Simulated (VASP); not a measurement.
# Ir (Fm-3m) in VASP: single point with PBE

Aim: the single point of Ir with PBE.

Program: VASP 6.6.1. These are calculated values, not measurements. Logs are shortened: lines on timing, memory, paths and dates and some standing lists are left out, and cuts for length are marked.

### 1 The cell of the first run

Symmetry: Fm-3m, No. 225, cubic system. The conventional cell has a = 3.870 Å, b = 3.870 Å, c = 3.870 Å, α = 90.00°, β = 90.00°, γ = 90.00°. Ir (site symmetry m-3m) has 12 Ir at 2.74 Å within 3.6 Å.

### 2 Single point, PBE

File INCAR:

```
SYSTEM = Ir
ALGO     = Normal         ! electronic algorithm
EDIFF    = 1E-6           ! SCF threshold, eV
ENCUT    = 500            ! plane-wave cutoff, eV
GGA      = PE             ! functional
GGA_COMPAT= .FALSE.      
ISIF     = 2              ! what is computed and relaxed
ISMEAR   = 0              ! smearing method
LASPH    = .TRUE.         ! aspherical terms in the spheres
LCHARG   = .FALSE.        ! write CHGCAR
LREAL    = .FALSE.        ! projectors in reciprocal space
LWAVE    = .FALSE.        ! write WAVECAR
NBANDS   = 10             ! bands
NELM     = 120            ! most SCF steps
PREC     = Accurate       ! precision mode
SIGMA    = 0.1            ! smearing width, eV
```

File KPOINTS:

```
k-points
0
G
  18 18 18
  0 0 0
```

File POSCAR:

```
Ir
1.0
    0.0000000000      1.9350639499      1.9350639499
    1.9350639499      0.0000000000      1.9350639499
    1.9350639499      1.9350639499      0.0000000000
Ir
1
Direct
    0.0000000000      0.0000000000      0.0000000000
```

Potentials or basis: VASP PAW PBE potentials, release 64 (Ir).

Started as:

```sh
> cat potpaw_PBE.64/Ir/POTCAR > POTCAR
> mpirun -np 1 vasp_std > vasp.out
```

OUTCAR:

```text
SYSTEM = Ir
   EDIFF = 1E-6
   ENCUT = 500
   GGA = PE
   ISIF = 2
   ISMEAR = 0
   LASPH = .TRUE.
   LREAL = .FALSE.
   NELM = 120
   PREC = Accurate

 ion  position               nearest neighbor table
   1  0.000  0.000  0.000-

  LATTYP: Found a face centered cubic cell.
 ALAT       =     3.8701278998

  Lattice vectors:

 A1 = (   0.0000000000,   1.9350639499,   1.9350639499)
 A2 = (   1.9350639499,   0.0000000000,   1.9350639499)
 A3 = (   1.9350639499,   1.9350639499,   0.0000000000)

Analysis of symmetry for initial positions (statically):
=====================================================================
 Subroutine PRICEL returns:
 Original cell was already a primitive cell.

 Routine SETGRP: Setting up the symmetry group for a
 face centered cubic supercell.

 Subroutine GETGRP returns: Found 48 space group operations
 (whereof 48 operations were pure point group operations)
 out of a pool of 48 trial point group operations.

The static configuration has the point symmetry O_h .

Analysis of symmetry for dynamics (positions and initial velocities):
=====================================================================
 Subroutine PRICEL returns:
 Original cell was already a primitive cell.

 Routine SETGRP: Setting up the symmetry group for a
 face centered cubic supercell.

 Subroutine GETGRP returns: Found 48 space group operations
 (whereof 48 operations were pure point group operations)
 out of a pool of 48 trial point group operations.

The dynamic configuration has the point symmetry O_h .

 Subroutine INISYM returns: Found 48 space group operations
 (whereof 48 operations are pure point group operations),
 and found     1 'primitive' translations

----------------------------------------------------------------------------------------

                                     Primitive cell

  volume of cell :      14.4916

  direct lattice vectors                    reciprocal lattice vectors
     0.000000000  1.935063950  1.935063950    -0.258389393  0.258389393  0.258389393
     1.935063950  0.000000000  1.935063950     0.258389393 -0.258389393  0.258389393
     1.935063950  1.935063950  0.000000000     0.258389393  0.258389393 -0.258389393

  length of vectors
     2.736593682  2.736593682  2.736593682     0.447543557  0.447543557  0.447543557

  position of ions in fractional coordinates (direct lattice)
     0.000000000  0.000000000  0.000000000

  ion indices of the primitive-cell ions
   primitive index   ion index
                 1           1

----------------------------------------------------------------------------------------

 KPOINTS: k-points

Automatic generation of k-mesh.
 Grid dimensions read from file:
 generate k-points for:   18   18   18

 Generating k-lattice:

  Cartesian coordinates                     Fractional coordinates (reciprocal lattice)
    -0.014354966  0.014354966  0.014354966     0.055555556  0.000000000  0.000000000
     0.014354966 -0.014354966  0.014354966     0.000000000  0.055555556  0.000000000
     0.014354966  0.014354966 -0.014354966     0.000000000  0.000000000  0.055555556

  Length of vectors
     0.024863531  0.024863531  0.024863531

  Shift w.r.t. Gamma in fractional coordinates (k-lattice)
     0.000000000  0.000000000  0.000000000

 Subroutine IBZKPT returns following result:
 ===========================================

 Found    195 irreducible k-points:

 Following reciprocal coordinates:
            Coordinates               Weight
  0.000000  0.000000  0.000000      1.000000
  0.055556  0.000000  0.000000      8.000000
  0.111111  0.000000  0.000000      8.000000
  0.166667  0.000000  0.000000      8.000000
  0.222222  0.000000  0.000000      8.000000
  0.277778  0.000000  0.000000      8.000000
[... 16 lines left out ...]
 -0.277778  0.055556  0.000000     24.000000
 -0.222222  0.055556  0.000000     24.000000
 [... further k-points ...]
   k-points           NKPTS =    195   k-points in BZ     NKDIM =    195   number of bands    NBANDS=     10
   number of dos      NEDOS =    301   number of ions     NIONS =      1
   total plane-waves  NPLWV =   8000
   dimension x,y,z NGX =    20 NGY =   20 NGZ =   20
   dimension x,y,z NGXF=    40 NGYF=   40 NGZF=   40
   ions per type =               1
   NGX,Y,Z   is equivalent  to a cutoff of  12.15, 12.15, 12.15 a.u.
   NGXF,Y,Z  is equivalent  to a cutoff of  24.30, 24.30, 24.30 a.u.
 SYSTEM =  Ir
   PREC   = accura    normal or accurate (medium, high low for compatibility)
   ISTART =      0    job   : 0-new  1-cont  2-samecut
   ICHARG =      2    charge: 1-file 2-atom 10-const
   ISPIN  =      1    spin polarized calculation?
   LNONCOLLINEAR =      F non collinear calculations
   LSORBIT =      F    spin-orbit coupling
   LASPH  =      T    aspherical Exc in radial PAW
   ENCUT  =  500.0 eV  36.75 Ry    6.06 a.u.   4.99  4.99  4.99*2*pi/ulx,y,z
   NELM   =    120;   NELMIN=  2; NELMDL= -5     # of ELM steps
   EDIFF  = 0.1E-05   stopping-criterion for ELM
   LREAL  =      F    real-space projection
   EDIFFG = 0.1E-04   stopping-criterion for IOM
   NSW    =      0    number of steps for IOM
   IBRION =     -1    ionic relax: 0-MD 1-quasi-New 2-CG
   NFREE  =      0    steps in history (QN), initial steepest desc. (CG)
   ISIF   =      2    stress and relaxation
   ISYM   =      2    0-nonsym 1-usesym 2-fastsym
   POTIM  = 0.5000    time-step for ionic-motion
   TEBEG  =    0.0;   TEEND  =   0.0 temperature during run
   PSTRESS=    0.0 pullay stress
   NELECT =       9.0000    total number of electrons
   NUPDOWN=      -1.0000    fix difference up-down
   EMIN   =  10.00;   EMAX   =-10.00  energy-range for DOS
   EFERMI =   0.00;   METHOD = LEGACY
   ISMEAR =     0;   SIGMA  =   0.10  broadening in eV -4-tet -1-fermi 0-gaus
   EFERMI_NEDOS =   21; number of points for ismear=-14 and -15
   IALGO  =     38    algorithm
   IMIX   =      4    mixing-type and parameters
     AMIX     =   0.40;   BMIX     =  1.00
     AMIX_MAG =   1.60;   BMIX_MAG =  1.00
  volume/ion in A,a.u.               =      14.49        97.79
  Fermi-wavevector in a.u.,A,eV,Ry     =   1.396745  2.639465 26.543546  1.950896
  Thomas-Fermi vector in A             =   2.520069
   LORBIT       =      0    0 simple, 1 ext, 2 COOP (PROOUT), +10 PAW based schemes
   GGA     = PE    functional components
   LHFCALC =     F    Hartree Fock is set to
   AEXX    =    0.0000 exact exchange contribution
   IVDW    =     0    specifies the selected vdW correction
   LEPSILON=     F    determine dielectric tensor
   LRPA    =     F    only Hartree local field effects (RPA)
 non-spin polarized calculation
 Gauss-broadening in eV      SIGMA  =   0.10
  energy-cutoff  :      500.00
  volume of cell :       14.49
 maximum number of plane-waves:       380
   NGX =  9   NGY =  9   NGZ =  9

 number of electron       9.0000000 magnetization

 Free energy of the ion-electron system (eV)
  ---------------------------------------------------
  ext. energy  EPLUGINS =         0.00000000
  ---------------------------------------------------
  free energy    TOTEN  =        -8.85360181 eV

  energy without entropy =       -8.84824431  energy(sigma->0) =       -8.85092306

 E-fermi :  10.0241     XC(G=0): -13.8452

 val. band max:       10.0213508458   @ k =   0.5000   0.2222   0.1111
 cond. band min:      10.0285685412   @ k =   0.3333   0.1111   0.0556
 fundamental gap:      0.0072176955
 Fermi energy:        10.0241154693

 k-point     1 :       0.0000    0.0000    0.0000
  band No.  band energies     occupation
      1      -0.8685      2.00000
      2       6.2480      2.00000
      3       6.2480      2.00000
      4       6.2480      2.00000
      5       8.8355      2.00000
      6       8.8355      2.00000
      7      24.3640      0.00000
      8      29.8074      0.00000
      9      29.8074      0.00000
     10      29.8074      0.00000

 k-point     2 :       0.0556    0.0000    0.0000
  band No.  band energies     occupation
      1      -0.7344      2.00000
      2       6.1771      2.00000
      3       6.3061      2.00000
      4       6.3061      2.00000
      5       8.7984      2.00000
      6       8.7984      2.00000
      7      24.5936      0.00000
      8      29.0693      0.00000
      9      30.0255      0.00000
     10      30.0255      0.00000

 k-point     3 :       0.1111    0.0000    0.0000
  band No.  band energies     occupation
      1      -0.3454      2.00000
      2       5.9948      2.00000
      3       6.4581      2.00000
      4       6.4581      2.00000
      5       8.7177      2.00000
      6       8.7177      2.00000
      7      25.2239      0.00000
      8      27.6189      0.00000
      9      30.6592      0.00000
     10      30.6592      0.00000

 k-point     4 :       0.1667    0.0000    0.0000
  band No.  band energies     occupation
      1       0.2524      2.00000
      2       5.7874      2.00000
      3       6.6287      2.00000
      4       6.6287      2.00000
      5       8.6882      2.00000
      6       8.6882      2.00000
      7      25.8999      0.00000
      8      26.2192      0.00000
      9      31.6462      0.00000
     10      31.6462      0.00000

 k-point     5 :       0.2222    0.0000    0.0000
  band No.  band energies     occupation
      1       0.9593      2.00000
      2       5.6946      2.00000
      3       6.7000      2.00000
      4       6.7000      2.00000
      5       8.8451      2.00000
      6       8.8451      2.00000
      7      24.4689      0.00000
      8      26.6662      0.00000
      9      32.8549      0.00000
     10      32.8549      0.00000

 k-point     6 :       0.2778    0.0000    0.0000
  band No.  band energies     occupation
      1       1.5980      2.00000
      2       5.9130      2.00000
      3       6.6216      2.00000
      4       6.6216      2.00000
      5       9.2386      2.00000
      6       9.2386      2.00000
      7      22.8514      0.00000
      8      26.3594      0.00000
      9      33.5673      0.00000
     10      33.5692      0.00000
[... 183 lines left out ...]
 k-point    21 :      -0.3889    0.0556    0.0000
  band No.  band energies     occupation
      1       2.2572      2.00000
      2       6.1807      2.00000
      3       6.3309      2.00000
      4       7.7641      2.00000
      5      10.2172      0.00633
      6      11.0414      0.00000
      7      18.6709      0.00000
      8      24.5760      0.00000
      9      29.5829      0.00000
     10      30.9188      0.00000

 k-point    22 :      -0.3333    0.0556    0.0000
  band No.  band energies     occupation
      1       2.1750      2.00000
      2       6.3400      2.00000
      3       6.4755      2.00000
      4       6.7375      2.00000
      5       9.6307      2.00000
      6      10.4968      0.00000
      7      20.5125      0.00000
      8      25.2859      0.00000
      9      30.4386      0.00000
     10      32.4944      0.00000

 k-point    23 :      -0.2778    0.0556    0.0000
  band No.  band energies     occupation
      1       1.8792      2.00000
      2       5.9296      2.00000
      3       6.5476      2.00000
      4       6.6511      2.00000
      5       9.0311      2.00000
      6       9.9094      1.89520
      7      22.3675      0.00000
      8      26.2151      0.00000
      9      31.4472      0.00000
     10      33.5903      0.00000

 k-point    24 :      -0.2222    0.0556    0.0000
  band No.  band energies     occupation
      1       1.3043      2.00000
      2       5.6030      2.00000
      3       6.6896      2.00000
      4       6.7787      2.00000
      5       8.5641      2.00000
      6       9.3890      2.00000
      7      24.0500      0.00000
      8      26.8240      0.00000
      9      31.7844      0.00000
     10      33.0222      0.00000

 [... further k-points ...]
[... 5 lines left out ...]
  --------------------------------------------------------------------------------------
  -------------------------------------------------------------------------------------
  Total        0.0537808      0.0537808      0.0537808     -0.0000000      0.0000000      0.0000000
  in kB        5.9459615      5.9459615      5.9459615     -0.0000000      0.0000000      0.0000000
  external PRESSURE =       5.9459615 kB  Pullay stress =       0.0000000 kB

 VOLUME and BASIS-vectors are now :
 -----------------------------------------------------------------------------
  energy-cutoff  :      500.00
  volume of cell :       14.49
      direct lattice vectors                 reciprocal lattice vectors
     0.000000000  1.935063950  1.935063950    -0.258389393  0.258389393  0.258389393
     1.935063950  0.000000000  1.935063950     0.258389393 -0.258389393  0.258389393
     1.935063950  1.935063950  0.000000000     0.258389393  0.258389393 -0.258389393

 POSITION                                       TOTAL-FORCE (eV/Angst)
 -----------------------------------------------------------------------------------
      0.00000      0.00000      0.00000         0.000000      0.000000      0.000000
 -----------------------------------------------------------------------------------
    total drift:                                0.000000      0.000000      0.000000

  FREE ENERGIE OF THE ION-ELECTRON SYSTEM (eV)
  ---------------------------------------------------
  free  energy   TOTEN  =        -8.8536018083 eV

  energy  without entropy=       -8.8482443074  energy(sigma->0) =       -8.85092306
```

Wall time 18 s (1 thread of Intel Xeon (Emerald Rapids), shared host); peak memory 0.15 GiB.

Results:

```
Free energy            : -8.8536 eV
Pressure               : 0.6 GPa
Band gap on the k mesh : zero (an odd number of electrons rules out a gap without spin polarisation)
```

Levels at points of the mesh, in eV from the Fermi level:
```
           k point  band 1  band 2  band 3  band 4  band 5  band 6  band 7  band 8  band 9
(0.00, 0.00, 0.00)  -10.89   -3.78   -3.78   -3.78   -1.19   -1.19   14.34   19.78   19.78
(0.50, 0.00, 0.00)   -7.88   -3.87   -3.87   -0.73    0.82    0.82    6.99   13.88   19.55
(0.50, 0.50, 0.00)   -7.67   -7.11    0.79    1.38    1.38    1.67   10.15   11.56   11.56
```

Caveat: spin-orbit coupling is left out, which moves the levels of the heavy elements.
